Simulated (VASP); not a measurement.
# Mn (Pm-3m) in VASP: single point with r2SCAN

Aim: the single point of Mn with r2SCAN.

Everything below comes from runs of VASP 6.6.1. Logs are shortened: lines on timing, memory, paths and dates and some standing lists are left out, and cuts for length are marked.

**1. The cell of the first run**

Symmetry: Pm-3m, No. 221, cubic system. Conventional cell: a = 2.229 Å, b = 2.229 Å, c = 2.229 Å, α = 90.00°, β = 90.00°, γ = 90.00°. Within 2.9 Å of Mn (site symmetry m-3m) lie 6 Mn at 2.23 Å.

This isn't the form of Mn at room conditions, which is a 58-atom cubic cell.

**2. Single point, r2SCAN (11.08 Å³/atom)**

Input file POSCAR:

```
Mn
1.0
    2.2290535044      0.0000000000      0.0000000000
    0.0000000000      2.2290535044      0.0000000000
    0.0000000000      0.0000000000      2.2290535044
Mn
1
Direct
    0.0000000000      0.0000000000      0.0000000000
```

Input file INCAR.step1:

```
SYSTEM = Mn
ALGO = Normal
EDIFF = 1E-5
ENCUT = 750
GGA = PE
GGA_COMPAT = .FALSE.
ISMEAR = -1
LASPH = .TRUE.
LCHARG = .FALSE.
LREAL = .FALSE.
LWAVE = .TRUE.
NBANDS = 14
NELM = 120
PREC = Accurate
SIGMA = 0.1
```

Input file INCAR.step2:

```
SYSTEM = Mn
ALGO = Normal
EDIFF = 1E-6
ENCUT = 750
GGA_COMPAT = .FALSE.
ISIF = 2
ISMEAR = -1
ISTART = 1
LASPH = .TRUE.
LCHARG = .TRUE.
LELF = .TRUE.
LMIXTAU = .TRUE.
LREAL = .FALSE.
LVHAR = .TRUE.
LWAVE = .FALSE.
METAGGA = R2SCAN
NBANDS = 14
NELM = 120
PREC = Accurate
SIGMA = 0.1
```

Input file KPOINTS:

```
k-points
0
G
  16 16 16
  0 0 0
```

Potentials or basis: VASP PAW PBE potentials, release 64 (Mn_sv).

Launch:

```console
> cat potpaw_PBE.64/Mn_sv/POTCAR > POTCAR
> cp INCAR.step1 INCAR
> mpirun -np 1 vasp_std > vasp.out
> cp INCAR.step2 INCAR
> mpirun -np 1 vasp_std > vasp.out
```

OUTCAR:

```text
SYSTEM = Mn
   EDIFF = 1E-6
   ENCUT = 750
   ISIF = 2
   ISMEAR = -1
   ISTART = 1
   LASPH = .TRUE.
   LREAL = .FALSE.
   METAGGA = R2SCAN
   NELM = 120
   PREC = Accurate

 ion  position               nearest neighbor table
   1  0.000  0.000  0.000-

  LATTYP: Found a simple cubic cell.
 ALAT       =     2.2290535044

  Lattice vectors:

 A1 = (   2.2290535044,   0.0000000000,   0.0000000000)
 A2 = (   0.0000000000,   2.2290535044,   0.0000000000)
 A3 = (   0.0000000000,   0.0000000000,   2.2290535044)

Analysis of symmetry for initial positions (statically):
=====================================================================
 Subroutine PRICEL returns:
 Original cell was already a primitive cell.

 Routine SETGRP: Setting up the symmetry group for a
 simple cubic supercell.

 Subroutine GETGRP returns: Found 48 space group operations
 (whereof 48 operations were pure point group operations)
 out of a pool of 48 trial point group operations.

The static configuration has the point symmetry O_h .

Analysis of symmetry for dynamics (positions and initial velocities):
=====================================================================
 Subroutine PRICEL returns:
 Original cell was already a primitive cell.

 Routine SETGRP: Setting up the symmetry group for a
 simple cubic supercell.

 Subroutine GETGRP returns: Found 48 space group operations
 (whereof 48 operations were pure point group operations)
 out of a pool of 48 trial point group operations.

The dynamic configuration has the point symmetry O_h .

 Subroutine INISYM returns: Found 48 space group operations
 (whereof 48 operations are pure point group operations),
 and found     1 'primitive' translations

----------------------------------------------------------------------------------------

                                     Primitive cell

  volume of cell :      11.0755

  direct lattice vectors                    reciprocal lattice vectors
     2.229053504  0.000000000  0.000000000     0.448620905  0.000000000  0.000000000
     0.000000000  2.229053504  0.000000000     0.000000000  0.448620905  0.000000000
     0.000000000  0.000000000  2.229053504     0.000000000  0.000000000  0.448620905

  length of vectors
     2.229053504  2.229053504  2.229053504     0.448620905  0.448620905  0.448620905

  position of ions in fractional coordinates (direct lattice)
     0.000000000  0.000000000  0.000000000

  ion indices of the primitive-cell ions
   primitive index   ion index
                 1           1

----------------------------------------------------------------------------------------

 KPOINTS: k-points

Automatic generation of k-mesh.
 Grid dimensions read from file:
 generate k-points for:   16   16   16

 Generating k-lattice:

  Cartesian coordinates                     Fractional coordinates (reciprocal lattice)
     0.028038807  0.000000000  0.000000000     0.062500000  0.000000000  0.000000000
     0.000000000  0.028038807  0.000000000     0.000000000  0.062500000  0.000000000
     0.000000000  0.000000000  0.028038807     0.000000000  0.000000000  0.062500000

  Length of vectors
     0.028038807  0.028038807  0.028038807

  Shift w.r.t. Gamma in fractional coordinates (k-lattice)
     0.000000000  0.000000000  0.000000000

 Subroutine IBZKPT returns following result:
 ===========================================

 Found    165 irreducible k-points:

 Following reciprocal coordinates:
            Coordinates               Weight
  0.000000  0.000000  0.000000      1.000000
  0.062500  0.000000  0.000000      6.000000
  0.125000  0.000000  0.000000      6.000000
  0.187500  0.000000  0.000000      6.000000
  0.250000  0.000000  0.000000      6.000000
  0.312500  0.000000  0.000000      6.000000
[... 16 lines left out ...]
  0.437500  0.125000  0.000000     24.000000
  0.500000  0.125000  0.000000     12.000000
 [... further k-points ...]
   k-points           NKPTS =    165   k-points in BZ     NKDIM =    165   number of bands    NBANDS=     14
   number of dos      NEDOS =    301   number of ions     NIONS =      1
   total plane-waves  NPLWV =   8000
   dimension x,y,z NGX =    20 NGY =   20 NGZ =   20
   dimension x,y,z NGXF=    40 NGYF=   40 NGZF=   40
   ions per type =               1
   NGX,Y,Z   is equivalent  to a cutoff of  14.92, 14.92, 14.92 a.u.
   NGXF,Y,Z  is equivalent  to a cutoff of  29.83, 29.83, 29.83 a.u.
 SYSTEM =  Mn
   PREC   = accura    normal or accurate (medium, high low for compatibility)
   ISTART =      1    job   : 0-new  1-cont  2-samecut
   ICHARG =      0    charge: 1-file 2-atom 10-const
   ISPIN  =      1    spin polarized calculation?
   LNONCOLLINEAR =      F non collinear calculations
   LSORBIT =      F    spin-orbit coupling
   LASPH  =      T    aspherical Exc in radial PAW
   ENCUT  =  750.0 eV  55.12 Ry    7.42 a.u.   4.98  4.98  4.98*2*pi/ulx,y,z
   NELM   =    120;   NELMIN=  2; NELMDL=  0     # of ELM steps
   EDIFF  = 0.1E-05   stopping-criterion for ELM
   LREAL  =      F    real-space projection
   EDIFFG = 0.1E-04   stopping-criterion for IOM
   NSW    =      0    number of steps for IOM
   IBRION =     -1    ionic relax: 0-MD 1-quasi-New 2-CG
   NFREE  =      0    steps in history (QN), initial steepest desc. (CG)
   ISIF   =      2    stress and relaxation
   ISYM   =      2    0-nonsym 1-usesym 2-fastsym
   POTIM  = 0.5000    time-step for ionic-motion
   TEBEG  =    0.0;   TEEND  =   0.0 temperature during run
   PSTRESS=    0.0 pullay stress
   NELECT =      15.0000    total number of electrons
   NUPDOWN=      -1.0000    fix difference up-down
   EMIN   =  10.00;   EMAX   =-10.00  energy-range for DOS
   EFERMI =   0.00;   METHOD = LEGACY
   ISMEAR =    -1;   SIGMA  =   0.10  broadening in eV -4-tet -1-fermi 0-gaus
   EFERMI_NEDOS =   21; number of points for ismear=-14 and -15
   IALGO  =     38    algorithm
   IMIX   =      4    mixing-type and parameters
     AMIX     =   0.40;   BMIX     =  1.00
     AMIX_MAG =   1.60;   BMIX_MAG =  1.00
  volume/ion in A,a.u.               =      11.08        74.74
  Fermi-wavevector in a.u.,A,eV,Ry     =   1.811277  3.422816 44.636941  3.280723
  Thomas-Fermi vector in A             =   2.869765
   LORBIT       =      0    0 simple, 1 ext, 2 COOP (PROOUT), +10 PAW based schemes
   METAGGA = R2SCAN    functional components
   LHFCALC =     F    Hartree Fock is set to
   AEXX    =    0.0000 exact exchange contribution
   IVDW    =     0    specifies the selected vdW correction
   LEPSILON=     F    determine dielectric tensor
   LRPA    =     F    only Hartree local field effects (RPA)
 non-spin polarized calculation
  energy-cutoff  :      750.00
  volume of cell :       11.08
 maximum number of plane-waves:       552
 NGX is ok and might be reduce to    20
   NGX =  9   NGY =  9   NGZ =  9

 number of electron      15.0000019 magnetization

 Free energy of the ion-electron system (eV)
  ---------------------------------------------------
  ext. energy  EPLUGINS =         0.00000000
  ---------------------------------------------------
  free energy    TOTEN  =       -13.44981117 eV

  energy without entropy =      -13.39783157  energy(sigma->0) =      -13.42382137

 E-fermi :  13.7787     XC(G=0): -14.9881

 val. band max:       13.7755858887   @ k =   0.5000   0.1875   0.0000
 cond. band min:      13.7832571833   @ k =   0.4375   0.3750   0.0625
 fundamental gap:      0.0076712945
 Fermi energy:        13.7786656242

 k-point     1 :       0.0000    0.0000    0.0000
  band No.  band energies     occupation
      1     -68.9053      2.00000
      2     -35.7404      2.00000
      3     -35.7404      2.00000
      4     -35.7404      2.00000
      5       4.8654      2.00000
      6       9.3716      2.00000
      7       9.3716      2.00000
      8      15.7224      0.00000
      9      15.7224      0.00000
     10      15.7224      0.00000
     11      36.1192      0.00000
     12      36.1192      0.00000
     13      36.1192      0.00000
     14      40.5940      0.00000

 k-point     2 :       0.0625    0.0000    0.0000
  band No.  band energies     occupation
      1     -68.8985      2.00000
      2     -35.7850      2.00000
      3     -35.7366      2.00000
      4     -35.7366      2.00000
      5       5.0072      2.00000
      6       9.4012      2.00000
      7       9.4717      2.00000
      8      15.6315      0.00000
      9      15.6315      0.00000
     10      15.7293      0.00000
     11      34.6179      0.00000
     12      36.3262      0.00000
     13      36.3262      0.00000
     14      40.4985      0.00000

 k-point     3 :       0.1250    0.0000    0.0000
  band No.  band energies     occupation
      1     -68.8789      2.00000
      2     -35.9112      2.00000
      3     -35.7259      2.00000
      4     -35.7259      2.00000
      5       5.4196      2.00000
      6       9.4864      2.00000
      7       9.7637      2.00000
      8      15.3790      0.00000
      9      15.3790      0.00000
     10      15.7491      0.00000
     11      31.9841      0.00000
     12      36.9283      0.00000
     13      36.9283      0.00000
     14      40.2176      0.00000

 k-point     4 :       0.1875    0.0000    0.0000
  band No.  band energies     occupation
      1     -68.8496      2.00000
      2     -36.0982      2.00000
      3     -35.7099      2.00000
      4     -35.7099      2.00000
      5       6.0649      2.00000
      6       9.6162      2.00000
      7      10.2196      2.00000
      8      15.0170      0.00001
      9      15.0170      0.00001
     10      15.7788      0.00000
     11      29.2967      0.00000
     12      37.8767      0.00000
     13      37.8767      0.00000
     14      39.7737      0.00000

 k-point     5 :       0.2500    0.0000    0.0000
  band No.  band energies     occupation
      1     -68.8149      2.00000
      2     -36.3157      2.00000
      3     -35.6909      2.00000
      4     -35.6909      2.00000
      5       6.8843      2.00000
      6       9.7729      2.00000
      7      10.7869      2.00000
      8      14.6113      0.00048
      9      14.6113      0.00048
     10      15.8139      0.00000
     11      26.7942      0.00000
[... 276 lines left out ...]
 k-point    22 :       0.3750    0.1250    0.0000
  band No.  band energies     occupation
      1     -68.7249      2.00000
      2     -36.6867      2.00000
      3     -35.8174      2.00000
      4     -35.6420      2.00000
      5       9.0341      2.00000
      6      10.3934      2.00000
      7      11.5382      2.00000
      8      13.9717      0.25342
      9      14.4050      0.00380
     10      15.5821      0.00000
     11      23.0848      0.00000
     12      35.6069      0.00000
     13      40.4408      0.00000
     14      42.8568      0.00000

 k-point    23 :       0.4375    0.1250    0.0000
  band No.  band energies     occupation
      1     -68.7050      2.00000
      2     -36.8044      2.00000
      3     -35.8055      2.00000
      4     -35.6313      2.00000
      5       9.7397      2.00000
      6      10.5456      2.00000
      7      11.3117      2.00000
      8      13.7731      1.02776
      9      14.8578      0.00004
     10      15.6065      0.00000
     11      21.7141      0.00000
     12      36.1115      0.00000
     13      40.7136      0.00000
     14      42.6552      0.00000

 k-point    24 :       0.5000    0.1250    0.0000
  band No.  band energies     occupation
      1     -68.6980      2.00000
      2     -36.8455      2.00000
      3     -35.8013      2.00000
      4     -35.6275      2.00000
      5      10.0464      2.00000
      6      10.7139      2.00000
      7      11.0400      2.00000
      8      13.7045      1.35488
      9      15.0975      0.00000
     10      15.6152      0.00000
     11      21.1862      0.00000
     12      36.2859      0.00000
     13      41.2244      0.00000
     14      41.7683      0.00000

 [... further k-points ...]

------------------------ aborting loop because EDIFF is reached ----------------------------------------

  FORCE on cell =-STRESS in cart. coord.  units (eV):
  Direction    XX          YY          ZZ          XY          YZ          ZX
  --------------------------------------------------------------------------------------
  -------------------------------------------------------------------------------------
  Total        0.6744196      0.6744196      0.6744196      0.0000000      0.0000000     -0.0000000
  in kB       97.5616833     97.5616833     97.5616833      0.0000000      0.0000000     -0.0000000
  external PRESSURE =      97.5616833 kB  Pullay stress =       0.0000000 kB

 VOLUME and BASIS-vectors are now :
 -----------------------------------------------------------------------------
  energy-cutoff  :      750.00
  volume of cell :       11.08
      direct lattice vectors                 reciprocal lattice vectors
     2.229053504  0.000000000  0.000000000     0.448620905  0.000000000  0.000000000
     0.000000000  2.229053504  0.000000000     0.000000000  0.448620905  0.000000000
     0.000000000  0.000000000  2.229053504     0.000000000  0.000000000  0.448620905

 POSITION                                       TOTAL-FORCE (eV/Angst)
 -----------------------------------------------------------------------------------
      0.00000      0.00000      0.00000         0.000000      0.000000      0.000000
 -----------------------------------------------------------------------------------
    total drift:                               -0.000000     -0.000000     -0.000000

  FREE ENERGIE OF THE ION-ELECTRON SYSTEM (eV)
  ---------------------------------------------------
  free  energy   TOTEN  =       -13.4498111720 eV

  energy  without entropy=      -13.3978315736  energy(sigma->0) =      -13.42382137
```

Wall time 72 s (1 thread of AMD EPYC 9R45 (Zen 5), shared host); peak memory 0.13 GiB.

What came out:

| Property | Result |
| --- | --- |
| Free energy | -13.4498 eV |
| Pressure | 9.8 GPa |
| Band gap on the k mesh | zero (an odd number of electrons rules out a gap without spin polarisation) |

Caveat: the cell stands under pressure; the PAW data sets were made with another functional, which shifts forces and pressure a little; the run has no spin polarisation. Spin polarisation is off, so any magnetic state and its effect on volume and gap are missing.
